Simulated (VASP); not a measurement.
# MgS (Imm2) in VASP: further runs

The runs below take MgS through single point, with PBEsol.

Everything below comes from runs of VASP 6.6.1. Logs are shortened: lines on timing, memory, paths and dates and some standing lists are left out, and cuts for length are marked.

## Step 1: The cell of the first run

It takes space group Imm2 (No. 44, orthorhombic). The conventional cell has a = 3.989 Å, b = 4.005 Å, c = 5.664 Å, α = 90.00°, β = 90.00°, γ = 90.00°. Within 3.2 Å of Mg (site symmetry mm2) lie 4 S at 2.45 Å. Within 3.2 Å of S (site symmetry mm2) lie 4 Mg at 2.45 Å.

## Step 2: Single point, PBEsol

Input file INCAR:

```
PREC     = Accurate       # precision mode
ENCUT    = 600            # plane-wave cutoff, eV
EDIFF    = 1E-6           # SCF threshold, eV
ISMEAR   = 0              # smearing method
SIGMA    = 0.02           # smearing width, eV
LREAL    = F              # projectors in reciprocal space
LASPH    = T              # aspherical terms in the spheres
NELM     = 120            # most SCF steps
ALGO     = Normal         # electronic algorithm
ISIF     = 2              # what is computed and relaxed
LWAVE    = F              # write WAVECAR
LCHARG   = F              # write CHGCAR
GGA      = PS             # functional
NBANDS   = 16             # bands
GGA_COMPAT= F
```

Input file KPOINTS:

```
regular mesh
0
Gamma
  6 4 6
```

Input file POSCAR:

```
MgS
1.0
    4.0048410169      0.0000000000      0.0000000000
    0.0000000000      5.6637004813      0.0000000000
    0.0000000000      0.0000000000      3.9887568572
Mg S
2 2
Direct
    0.0000000000     -0.0003889981      0.0000000000
    0.5000000000      0.4996110019      0.5000000000
    0.0000000000      0.2503889981      0.5000000000
    0.5000000000      0.7503889981      0.0000000000
```

Potentials or basis: VASP PAW PBE potentials, release 64 (Mg, S).

Launch:

```
> cat potpaw_PBE.64/Mg/POTCAR potpaw_PBE.64/S/POTCAR > POTCAR
> mpirun -np 1 vasp_std > vasp.out
```

OUTCAR:

```text
PREC = Accurate
   ENCUT = 600
   EDIFF = 1E-6
   ISMEAR = 0
   LREAL = F
   LASPH = T
   NELM = 120
   ISIF = 2
   GGA = PS

 ion  position               nearest neighbor table
   1  0.000  1.000  0.000-   3 2.45   3 2.45   4 2.45   4 2.45
   2  0.500  0.500  0.500-   4 2.45   4 2.45   3 2.45   3 2.45
   3  0.000  0.250  0.500-   1 2.45   1 2.45   2 2.45   2 2.45
   4  0.500  0.750  0.000-   2 2.45   2 2.45   1 2.45   1 2.45

  LATTYP: Found a simple orthorhombic cell.
 ALAT       =     3.9887568572
 B/A-ratio  =     1.0040323741
 C/A-ratio  =     1.4199162005

  Lattice vectors:

 A1 = (   0.0000000000,   0.0000000000,   3.9887568572)
 A2 = (   4.0048410169,   0.0000000000,   0.0000000000)
 A3 = (   0.0000000000,   5.6637004813,   0.0000000000)

Analysis of symmetry for initial positions (statically):
=====================================================================
 Subroutine PRICEL returns following result:

  LATTYP: Found a body centered orthorhombic cell.
 ALAT       =     3.9887568572
 B/A-ratio  =     1.0040323741
 C/A-ratio  =     1.4199162005

  Lattice vectors:

 A1 = (  -2.0024205085,  -2.8318502407,  -1.9943784286)
 A2 = (   2.0024205085,  -2.8318502406,   1.9943784286)
 A3 = (  -2.0024205085,   2.8318502406,   1.9943784286)

   2 primitive cells build up your supercell.

 Routine SETGRP: Setting up the symmetry group for a
 simple orthorhombic supercell.

 Subroutine GETGRP returns: Found  4 space group operations
 (whereof  4 operations were pure point group operations)
 out of a pool of  8 trial point group operations.

The static configuration has the point symmetry C_2v.

Analysis of symmetry for dynamics (positions and initial velocities):
=====================================================================
 Subroutine PRICEL returns following result:

  LATTYP: Found a body centered orthorhombic cell.
 ALAT       =     3.9887568572
 B/A-ratio  =     1.0040323741
 C/A-ratio  =     1.4199162005

  Lattice vectors:

 A1 = (  -2.0024205085,  -2.8318502407,  -1.9943784286)
 A2 = (   2.0024205085,  -2.8318502406,   1.9943784286)
 A3 = (  -2.0024205085,   2.8318502406,   1.9943784286)

   2 primitive cells build up your supercell.

 Routine SETGRP: Setting up the symmetry group for a
[... 104 lines left out ...]
   ENCUT  =  600.0 eV  44.10 Ry    6.64 a.u.   8.00 11.31  7.97*2*pi/ulx,y,z
   NELM   =    120;   NELMIN=  2; NELMDL= -5     # of ELM steps
   EDIFF  = 0.1E-05   stopping-criterion for ELM
   LREAL  =      F    real-space projection
   EDIFFG = 0.1E-04   stopping-criterion for IOM
   NSW    =      0    number of steps for IOM
   IBRION =     -1    ionic relax: 0-MD 1-quasi-New 2-CG
   NFREE  =      0    steps in history (QN), initial steepest desc. (CG)
   ISIF   =      2    stress and relaxation
   ISYM   =      2    0-nonsym 1-usesym 2-fastsym
   POTIM  = 0.5000    time-step for ionic-motion
   TEBEG  =    0.0;   TEEND  =   0.0 temperature during run
   PSTRESS=    0.0 pullay stress
   NELECT =      16.0000    total number of electrons
   NUPDOWN=      -1.0000    fix difference up-down
   EMIN   =  10.00;   EMAX   =-10.00  energy-range for DOS
   EFERMI =   0.00;   METHOD = LEGACY
   ISMEAR =     0;   SIGMA  =   0.02  broadening in eV -4-tet -1-fermi 0-gaus
   EFERMI_NEDOS =   21; number of points for ismear=-14 and -15
   IALGO  =     38    algorithm
   IMIX   =      4    mixing-type and parameters
     AMIX     =   0.40;   BMIX     =  1.00
     AMIX_MAG =   1.60;   BMIX_MAG =  1.00
  volume/ion in A,a.u.               =      22.62       152.64
  Fermi-wavevector in a.u.,A,eV,Ry     =   0.918912  1.736491 11.488742  0.844399
  Thomas-Fermi vector in A             =   2.044047
   LORBIT       =      0    0 simple, 1 ext, 2 COOP (PROOUT), +10 PAW based schemes
   GGA     = PS    functional components
   LHFCALC =     F    Hartree Fock is set to
   AEXX    =    0.0000 exact exchange contribution
   IVDW    =     0    specifies the selected vdW correction
   LEPSILON=     F    determine dielectric tensor
   LRPA    =     F    only Hartree local field effects (RPA)
 non-spin polarized calculation
 Gauss-broadening in eV      SIGMA  =   0.02
  energy-cutoff  :      600.00
  volume of cell :       90.47
 maximum number of plane-waves:      3072
 NGX is ok and might be reduce to    32

 number of electron      16.0000001 magnetization

 Free energy of the ion-electron system (eV)
  ---------------------------------------------------
  ext. energy  EPLUGINS =         0.00000000
  ---------------------------------------------------
  free energy    TOTEN  =       -17.83544361 eV

  energy without entropy =      -17.83544361  energy(sigma->0) =      -17.83544361

 E-fermi :   1.1433     XC(G=0):  -8.5885

 val. band max:        1.0340440923   @ k =   0.0000   0.0000   0.0000
 cond. band min:       4.3310458524   @ k =   0.0000   0.0000   0.0000
 fundamental gap:      3.2970017601
 Fermi energy:         1.1432714912

 k-point     1 :       0.0000    0.0000    0.0000
  band No.  band energies     occupation
      1     -10.2589      2.00000
      2      -9.3380      2.00000
      3      -1.8466      2.00000
      4      -0.0434      2.00000
      5      -0.0082      2.00000
      6       1.0100      2.00000
[... 433 lines left out ...]
      3      -2.0106      2.00000
      4      -2.0106      2.00000
      5       0.1528      2.00000
      6       0.1528      2.00000
[... 8 lines left out ...]
     15       9.8926      0.00000
     16       9.8926      0.00000

 [... further k-points ...]

------------------------ aborting loop because EDIFF is reached ----------------------------------------

  FORCE on cell =-STRESS in cart. coord.  units (eV):
  Direction    XX          YY          ZZ          XY          YZ          ZX
  --------------------------------------------------------------------------------------
  -------------------------------------------------------------------------------------
  Total       -0.1678249     -0.1305803     -0.0390792      0.0000000      0.0000000      0.0000000
  in kB       -2.9719662     -2.3124111     -0.6920433      0.0000000      0.0000000      0.0000000
  external PRESSURE =      -1.9921402 kB  Pullay stress =       0.0000000 kB

 VOLUME and BASIS-vectors are now :
 -----------------------------------------------------------------------------
  energy-cutoff  :      600.00
  volume of cell :       90.47
      direct lattice vectors                 reciprocal lattice vectors
     4.004841017  0.000000000  0.000000000     0.249697802  0.000000000  0.000000000
     0.000000000  5.663700481  0.000000000     0.000000000  0.176563009  0.000000000
     0.000000000  0.000000000  3.988756857     0.000000000  0.000000000  0.250704677

 POSITION                                       TOTAL-FORCE (eV/Angst)
 -----------------------------------------------------------------------------------
      0.00000      5.66150      0.00000         0.000000     -0.000038     -0.000000
      2.00242      2.82965      1.99438         0.000000     -0.000038     -0.000000
      0.00000      1.41813      1.99438        -0.000000      0.000038      0.000000
      2.00242      4.24998      0.00000        -0.000000      0.000038      0.000000
 -----------------------------------------------------------------------------------
    total drift:                                0.000000     -0.000058     -0.000000

  FREE ENERGIE OF THE ION-ELECTRON SYSTEM (eV)
  ---------------------------------------------------
  free  energy   TOTEN  =       -17.8354436131 eV

  energy  without entropy=      -17.8354436131  energy(sigma->0) =      -17.83544361
```

Wall time 48 s (1 thread of Intel Xeon 8481C, shared host); peak memory 0.26 GiB.

Results:

| Property | Result |
| --- | --- |
| Free energy | -17.8354 eV |
| Pressure | -0.2 GPa |
| Band gap on the k mesh | 3.30 eV |

Stress tensor (GPa, compression positive):
```
-0.30  0.00  0.00
 0.00 -0.23  0.00
 0.00  0.00 -0.07
```

Caveat: the PAW data sets were made with another functional, which shifts forces and pressure a little.

## Step 3: Single point, PBEsol

Input file INCAR:

```
SYSTEM = MgS
PREC = Accurate
ENCUT = 600
EDIFF = 1E-6
ISMEAR = 0
SIGMA = 0.1
LREAL = .FALSE.
LASPH = .TRUE.
NELM = 120
ALGO = Normal
ISIF = 2
LWAVE = .FALSE.
LCHARG = .FALSE.
GGA = PS
NBANDS = 16
GGA_COMPAT = .FALSE.
```

Input file KPOINTS:

```
Automatic mesh
0
G
  4 4 4
  0 0 0
```

Input file POSCAR:

```
MgS
1.0
    4.0048410169      0.0000000000      0.0000000000
    0.0000000000      5.6637004813      0.0000000000
    0.0000000000      0.0000000000      3.9863268294
Mg S
2 2
Direct
    0.0000000000      0.0000000000      0.0000000000
    0.5000000000      0.5000000000      0.5000000000
    0.0000000000      0.2500000000      0.5000000000
    0.5000000000      0.7500000000      0.0000000000
```

Potentials or basis: VASP PAW PBE potentials, release 64 (Mg, S).

Launch:

```
> cat potpaw_PBE.64/Mg/POTCAR potpaw_PBE.64/S/POTCAR > POTCAR
> mpirun -np 1 vasp_std > vasp.out
```

Wall time 31 s (1 thread of Intel Xeon 8481C, shared host); peak memory 0.23 GiB.

The run converged. Its results:

| Quantity | Value |
| --- | --- |
| Free energy | -17.8249 eV |
| Pressure | -0.1 GPa |
| Largest force | 0.028 eV/Å |
| Band gap on the k mesh | 3.30 eV |

Forces in eV/Å, atoms in the order of the input:
```
Mg   0.000 -0.028  0.000
Mg   0.000 -0.028  0.000
S    0.000  0.028  0.000
S    0.000  0.028  0.000
```

Stress tensor (GPa, compression positive):
```
-0.31  0.00  0.00
 0.00 -0.26  0.00
 0.00  0.00  0.18
```

Levels at points of the mesh, in eV from the valence-band top:
| k point | band 5 | band 6 | band 7 | band 8 | band 9 | band 10 | band 11 | band 12 |
| --- | --- | --- | --- | --- | --- | --- | --- | --- |
| (0.00, 0.00, 0.00) | -1.04 | -0.01 | -0.01 | 0.00 | 3.30 | 3.70 | 5.55 | 7.84 |
| (0.50, 0.00, 0.00) | -1.45 | -1.45 | -0.35 | -0.35 | 6.28 | 6.28 | 6.70 | 6.70 |
| (0.00, 0.50, 0.00) | -0.60 | -0.60 | -0.57 | -0.57 | 5.01 | 5.01 | 6.44 | 6.44 |
| (0.50, 0.50, 0.00) | -0.34 | -0.34 | -0.33 | -0.33 | 5.01 | 5.01 | 7.52 | 7.52 |
| (0.00, 0.00, 0.50) | -1.44 | -1.44 | -0.36 | -0.36 | 6.26 | 6.26 | 6.68 | 6.68 |
| (0.50, 0.00, 0.50) | -1.07 | -1.07 | -1.07 | -1.07 | 3.69 | 3.69 | 5.53 | 5.53 |
| (0.00, 0.50, 0.50) | -0.35 | -0.35 | -0.34 | -0.34 | 4.99 | 4.99 | 7.52 | 7.52 |
| (0.50, 0.50, 0.50) | -1.89 | -1.89 | -1.38 | -1.38 | 5.36 | 5.36 | 7.89 | 7.89 |

Caveat: the PAW data sets were made with another functional, which shifts forces and pressure a little.
